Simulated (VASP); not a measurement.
# Os in VASP: single point with LDA

Aim: the single point of Os with LDA.

Everything below comes from runs of VASP 6.6.1. Logs are shortened: lines on timing, memory, paths and dates and some standing lists are left out, and cuts for length are marked.

### 1 The cell of the first run

The cell holds a slab with vacuum, 6 atoms: a = 2.715 Å, b = 4.293 Å, c = 21.486 Å, α = 90.00°, β = 90.00°, γ = 90.00°.

### 2 Single point, LDA

POSCAR

```
Os
1.0
    2.7147872332      0.0000000000      0.0000000000
    0.0000000000      4.2926626049      0.0000000000
    0.0000000000      0.0000000000     21.4858000000
Os
6
Direct
    0.7500000000      0.7500000000      0.3723379861
    0.2500000000      0.2500000000      0.4088128475
    0.2500000000      0.7500000000      0.4817625693
    0.7500000000      0.2500000000      0.5182374307
    0.7500000000      0.7500000000      0.5911871525
    0.2500000000      0.2500000000      0.6276620139
```

INCAR.step1

```
SYSTEM = Os
PREC = Accurate
ENCUT = 520
EDIFF = 1E-7
ISMEAR = -1
SIGMA = 0.05
LREAL = .False.
LASPH = .True.
NELM = 80
ALGO = Normal
ISIF = 2
LWAVE = .False.
LCHARG = .True.
LMAXMIX = 4
LDIPOL = .True.
IDIPOL = 3
DIPOL = 0.5 0.5 0.500
GGA = CA
NBANDS = 33
```

KPOINTS.step1

```
regular mesh
0
Gamma
  13 9 1
  0 0 0
```

INCAR.step2

```
SYSTEM = Os
PREC = Accurate
ENCUT = 520
EDIFF = 1E-7
ISMEAR = -5
SIGMA = 0.05
LREAL = .False.
LASPH = .True.
NELM = 80
ALGO = Normal
ISIF = 2
LWAVE = .False.
LCHARG = .False.
LMAXMIX = 4
LDIPOL = .True.
IDIPOL = 3
DIPOL = 0.5 0.5 0.500
GGA = CA
LORBIT = 11
NEDOS = 1001
ICHARG = 11
```

KPOINTS.step2

```
regular mesh
0
Gamma
  20 14 1
  0 0 0
```

Potentials or basis: VASP PAW LDA potentials, release 64 (Os).

Started as:

```bash
> cat potpaw_LDA.64/Os/POTCAR > POTCAR
> cp INCAR.step1 INCAR
> cp KPOINTS.step1 KPOINTS
> mpirun -np 1 vasp_std > vasp.out
> cp INCAR.step2 INCAR
> cp KPOINTS.step2 KPOINTS
> mpirun -np 1 vasp_std > vasp.out
```

OUTCAR:

```text
SYSTEM = Os
   PREC = Accurate
   ENCUT = 520
   EDIFF = 1E-7
   ISMEAR = -5
   LREAL = .False.
   LASPH = .True.
   NELM = 80
   ISIF = 2
   GGA = CA
   LORBIT = 11
   ICHARG = 11

 ion  position               nearest neighbor table
   1  0.750  0.750  0.372-   2 2.66   2 2.66   2 2.66   2 2.66   3 2.71   3 2.71
   2  0.250  0.250  0.409-   3 2.66   3 2.66   1 2.66   1 2.66   1 2.66   1 2.66   4 2.71   4 2.71

   3  0.250  0.750  0.482-   2 2.66   2 2.66   4 2.66   4 2.66   4 2.66   4 2.66   5 2.71   5 2.71
                             1 2.71   1 2.71
   4  0.750  0.250  0.518-   5 2.66   5 2.66   3 2.66   3 2.66   3 2.66   3 2.66   2 2.71   2 2.71
                             6 2.71   6 2.71
   5  0.750  0.750  0.591-   4 2.66   4 2.66   6 2.66   6 2.66   6 2.66   6 2.66   3 2.71   3 2.71

   6  0.250  0.250  0.628-   5 2.66   5 2.66   5 2.66   5 2.66   4 2.71   4 2.71

  LATTYP: Found a simple orthorhombic cell.
 ALAT       =     2.7147872332
 B/A-ratio  =     1.5812151142
 C/A-ratio  =     7.9143587156

  Lattice vectors:

 A1 = (   2.7147872332,   0.0000000000,   0.0000000000)
 A2 = (   0.0000000000,   4.2926626049,   0.0000000000)
 A3 = (   0.0000000000,   0.0000000000,  21.4858000000)

Analysis of symmetry for initial positions (statically):
=====================================================================
 Subroutine PRICEL returns:
 Original cell was already a primitive cell.

 Routine SETGRP: Setting up the symmetry group for a
 simple orthorhombic supercell.

 Subroutine GETGRP returns: Found  8 space group operations
 (whereof  2 operations were pure point group operations)
 out of a pool of  8 trial point group operations.

The static configuration has the point symmetry S_2 .
 The point group associated with its full space group is D_2h.

Analysis of symmetry for dynamics (positions and initial velocities):
=====================================================================
 Subroutine PRICEL returns:
 Original cell was already a primitive cell.

 Routine SETGRP: Setting up the symmetry group for a
 simple orthorhombic supercell.

 Subroutine GETGRP returns: Found  8 space group operations
 (whereof  2 operations were pure point group operations)
 out of a pool of  8 trial point group operations.

The dynamic configuration has the point symmetry S_2 .
 The point group associated with its full space group is D_2h.

 Subroutine INISYM returns: Found  8 space group operations
 (whereof  2 operations are pure point group operations),
 and found     1 'primitive' translations

----------------------------------------------------------------------------------------

                                     Primitive cell

  volume of cell :     250.3883

  direct lattice vectors                    reciprocal lattice vectors
     2.714787233  0.000000000  0.000000000     0.368352992  0.000000000  0.000000000
     0.000000000  4.292662605  0.000000000     0.000000000  0.232955648  0.000000000
     0.000000000  0.000000000 21.485800000     0.000000000  0.000000000  0.046542368

  length of vectors
     2.714787233  4.292662605 21.485800000     0.368352992  0.232955648  0.046542368

  position of ions in fractional coordinates (direct lattice)
     0.750000000  0.750000000  0.372337986
     0.250000000  0.250000000  0.408812848
     0.250000000  0.750000000  0.481762569
     0.750000000  0.250000000  0.518237431
     0.750000000  0.750000000  0.591187152
     0.250000000  0.250000000  0.627662014

  ion indices of the primitive-cell ions
   primitive index   ion index
                 1           1
                 2           2
                 3           3
                 4           4
                 5           5
                 6           6

----------------------------------------------------------------------------------------

 KPOINTS: regular mesh

Automatic generation of k-mesh.
 Grid dimensions read from file:
 generate k-points for:   20   14    1

 Generating k-lattice:

  Cartesian coordinates                     Fractional coordinates (reciprocal lattice)
     0.018417650  0.000000000  0.000000000     0.050000000  0.000000000  0.000000000
     0.000000000  0.016639689  0.000000000     0.000000000  0.071428571  0.000000000
     0.000000000  0.000000000  0.046542368     0.000000000  0.000000000  1.000000000

  Length of vectors
     0.018417650  0.016639689  0.046542368

  Shift w.r.t. Gamma in fractional coordinates (k-lattice)
     0.000000000  0.000000000  0.000000000

 TETIRR: Found    840 inequivalent tetrahedra from     1680

 Subroutine IBZKPT returns following result:
 ===========================================

 Found     88 irreducible k-points:

 Following reciprocal coordinates:
            Coordinates               Weight
  0.000000  0.000000  0.000000      1.000000
  0.050000  0.000000  0.000000      2.000000
  0.100000  0.000000  0.000000      2.000000
  0.150000  0.000000  0.000000      2.000000
  0.200000  0.000000  0.000000      2.000000
  0.250000  0.000000  0.000000      2.000000
[... 16 lines left out ...]
  0.000000  0.142857  0.000000      2.000000
  0.050000  0.142857  0.000000      4.000000
 [... further k-points ...]
   k-points           NKPTS =     88   k-points in BZ     NKDIM =     88   number of bands    NBANDS=     28
   number of dos      NEDOS =   1001   number of ions     NIONS =      6
   total plane-waves  NPLWV = 102400
   dimension x,y,z NGX =    20 NGY =   32 NGZ =  160
   dimension x,y,z NGXF=    40 NGYF=   64 NGZF=  320
   ions per type =               6
   NGX,Y,Z   is equivalent  to a cutoff of  12.25, 12.39, 12.38 a.u.
   NGXF,Y,Z  is equivalent  to a cutoff of  24.49, 24.79, 24.76 a.u.
 SYSTEM =  Os
   PREC   = accura    normal or accurate (medium, high low for compatibility)
   ISTART =      0    job   : 0-new  1-cont  2-samecut
   ICHARG =     11    charge: 1-file 2-atom 10-const
   ISPIN  =      1    spin polarized calculation?
   LNONCOLLINEAR =      F non collinear calculations
   LSORBIT =      F    spin-orbit coupling
   LASPH  =      T    aspherical Exc in radial PAW
   ENCUT  =  520.0 eV  38.22 Ry    6.18 a.u.   5.05  7.98 39.95*2*pi/ulx,y,z
   NELM   =     80;   NELMIN=  2; NELMDL=  0     # of ELM steps
   EDIFF  = 0.1E-06   stopping-criterion for ELM
   LREAL  =      F    real-space projection
   EDIFFG = 0.1E-05   stopping-criterion for IOM
   NSW    =      0    number of steps for IOM
   IBRION =     -1    ionic relax: 0-MD 1-quasi-New 2-CG
   NFREE  =      0    steps in history (QN), initial steepest desc. (CG)
   ISIF   =      2    stress and relaxation
   ISYM   =      2    0-nonsym 1-usesym 2-fastsym
   POTIM  = 0.5000    time-step for ionic-motion
   TEBEG  =    0.0;   TEEND  =   0.0 temperature during run
   PSTRESS=    0.0 pullay stress
   NELECT =      48.0000    total number of electrons
   NUPDOWN=      -1.0000    fix difference up-down
   EMIN   =  10.00;   EMAX   =-10.00  energy-range for DOS
   EFERMI =   0.00;   METHOD = LEGACY
   ISMEAR =    -5;   SIGMA  =   0.05  broadening in eV -4-tet -1-fermi 0-gaus
   EFERMI_NEDOS =   21; number of points for ismear=-14 and -15
   IALGO  =     38    algorithm
   IMIX   =      4    mixing-type and parameters
     AMIX     =   0.40;   BMIX     =  1.00
     AMIX_MAG =   1.60;   BMIX_MAG =  1.00
  volume/ion in A,a.u.               =      41.73       281.62
  Fermi-wavevector in a.u.,A,eV,Ry     =   0.943953  1.783813 12.123444  0.891048
  Thomas-Fermi vector in A             =   2.071711
   LORBIT       =     11    0 simple, 1 ext, 2 COOP (PROOUT), +10 PAW based schemes
   GGA     = CA    functional components
   LHFCALC =     F    Hartree Fock is set to
   AEXX    =    0.0000 exact exchange contribution
   IVDW    =     0    specifies the selected vdW correction
   LEPSILON=     F    determine dielectric tensor
   LRPA    =     F    only Hartree local field effects (RPA)
 non-spin polarized calculation
 Fermi weights with tetrahedron method with Bloechl corrections
  energy-cutoff  :      520.00
  volume of cell :      250.39
 maximum number of plane-waves:      6820

 number of electron      47.9999993 magnetization

 dipolmoment           0.000000      0.000000      0.000000 electrons x Angstroem

 Free energy of the ion-electron system (eV)
  ---------------------------------------------------
  ext. energy  EPLUGINS =         0.00000000
  ---------------------------------------------------
  free energy    TOTEN  =       -69.98315775 eV

  energy without entropy =      -69.98315775  energy(sigma->0) =      -69.98315775

 E-fermi :  -0.4437     XC(G=0):  -5.7625

 val. band max:       -0.3945880826   @ k =   0.5000   0.0714   0.0000
 cond. band min:      -0.4793466814   @ k =   0.2000   0.5000   0.0000
 fundamental gap:     -0.0847585987
 Fermi energy:        -0.4436548112

 k-point     1 :       0.0000    0.0000    0.0000
  band No.  band energies     occupation
      1     -10.6773      2.00000
      2      -8.6195      2.00000
      3      -7.7194      2.00000
      4      -7.5886      2.00000
      5      -7.3025      2.00000
      6      -6.5260      2.00000
[... 20 lines left out ...]
     27      -0.7074      2.00000
     28      -0.2864      0.00000

 k-point     2 :       0.0500    0.0000    0.0000
  band No.  band energies     occupation
      1     -10.6021      2.00000
      2      -8.5432      2.00000
      3      -7.6477      2.00000
      4      -7.5121      2.00000
      5      -7.2285      2.00000
      6      -6.4353      2.00000
[... 20 lines left out ...]
     27      -0.7272      2.00000
     28      -0.0431      0.00000

 k-point     3 :       0.1000    0.0000    0.0000
  band No.  band energies     occupation
      1     -10.3815      2.00000
      2      -8.3243      2.00000
      3      -7.4463      2.00000
      4      -7.2949      2.00000
      5      -7.0157      2.00000
      6      -6.4392      2.00000
[... 20 lines left out ...]
     27      -0.7007      2.00000
     28       0.2998      0.00000

 k-point     4 :       0.1500    0.0000    0.0000
  band No.  band energies     occupation
      1     -10.0312      2.00000
      2      -7.9943      2.00000
      3      -7.1630      2.00000
      4      -6.9793      2.00000
      5      -6.6884      2.00000
      6      -6.4937      2.00000
[... 578 lines left out ...]
     27       1.6202      0.00000
     28       1.6203      0.00000

 k-point    23 :       0.0000    0.1429    0.0000
  band No.  band energies     occupation
      1     -10.4351      2.00000
      2      -8.4708      2.00000
      3      -7.7928      2.00000
      4      -7.6376      2.00000
      5      -7.2212      2.00000
      6      -6.4877      2.00000
[... 20 lines left out ...]
     27      -0.6518      2.06809
     28      -0.3974      0.00000

 k-point    24 :       0.0500    0.1429    0.0000
  band No.  band energies     occupation
      1     -10.3617      2.00000
      2      -8.3958      2.00000
      3      -7.7240      2.00000
      4      -7.5643      2.00000
      5      -7.1452      2.00000
      6      -6.4000      2.00000
[... 20 lines left out ...]
     27      -0.6324      2.08685
     28      -0.1386      0.00000

 [... further k-points ...]

------------------------ aborting loop because EDIFF is reached ----------------------------------------

 vacuum level on the upper side and lower side of the slab       (xc-potential included)        -0.074        -0.074

  FORCE on cell =-STRESS in cart. coord.  units (eV):
  Direction    XX          YY          ZZ          XY          YZ          ZX
  --------------------------------------------------------------------------------------
  -------------------------------------------------------------------------------------
  Total      -10.3192673     -9.4040524     -6.2812122     -0.0000000      0.0000000      0.0000000
  in kB      -66.0306180    -60.1743683    -40.1920323     -0.0000000      0.0000000      0.0000000
  external PRESSURE =     -55.4656729 kB  Pullay stress =       0.0000000 kB

 VOLUME and BASIS-vectors are now :
 -----------------------------------------------------------------------------
  energy-cutoff  :      520.00
  volume of cell :      250.39
      direct lattice vectors                 reciprocal lattice vectors
     2.714787233  0.000000000  0.000000000     0.368352992  0.000000000  0.000000000
     0.000000000  4.292662605  0.000000000     0.000000000  0.232955648  0.000000000
     0.000000000  0.000000000 21.485800000     0.000000000  0.000000000  0.046542368

 POSITION                                       TOTAL-FORCE (eV/Angst)
 -----------------------------------------------------------------------------------
      2.03609      3.21950      7.99998        -0.000000     -0.000000      1.621858
      0.67870      1.07317      8.78367         0.000000     -0.000000     -0.654876
      0.67870      3.21950     10.35105         0.000000      0.000000      0.133272
      2.03609      1.07317     11.13475         0.000000     -0.000000     -0.133272
      2.03609      3.21950     12.70213         0.000000      0.000000      0.654876
      0.67870      1.07317     13.48582         0.000000     -0.000000     -1.621858
 -----------------------------------------------------------------------------------
    total drift:                               -0.000000      0.000000      0.000000

  FREE ENERGIE OF THE ION-ELECTRON SYSTEM (eV)
  ---------------------------------------------------
  free  energy   TOTEN  =       -69.9831577505 eV

  energy  without entropy=      -69.9831577505  energy(sigma->0) =      -69.98315775

 vacuum level on the upper side and lower side of the slab         4.956         4.956

 total charge

# of ion       s       p       d       tot
------------------------------------------
    1        0.652   0.543   6.123   7.318
    2        0.676   0.690   6.152   7.518
    3        0.665   0.768   6.266   7.700
    4        0.665   0.768   6.266   7.700
    5        0.676   0.690   6.152   7.518
    6        0.652   0.543   6.123   7.318
--------------------------------------------------
tot          3.987   4.003  37.083  45.073
```

It took 17 min on 1 thread of Intel Xeon 8481C, shared host; peak memory 0.55 GiB.

What came out:

```yaml
Valence_electrons_inside_the_program's_atomic_spheres: Os 7.32, 7.52, 7.70 (each value once)
```

Caveat: spin-orbit coupling is left out, which moves the levels of the heavy elements.
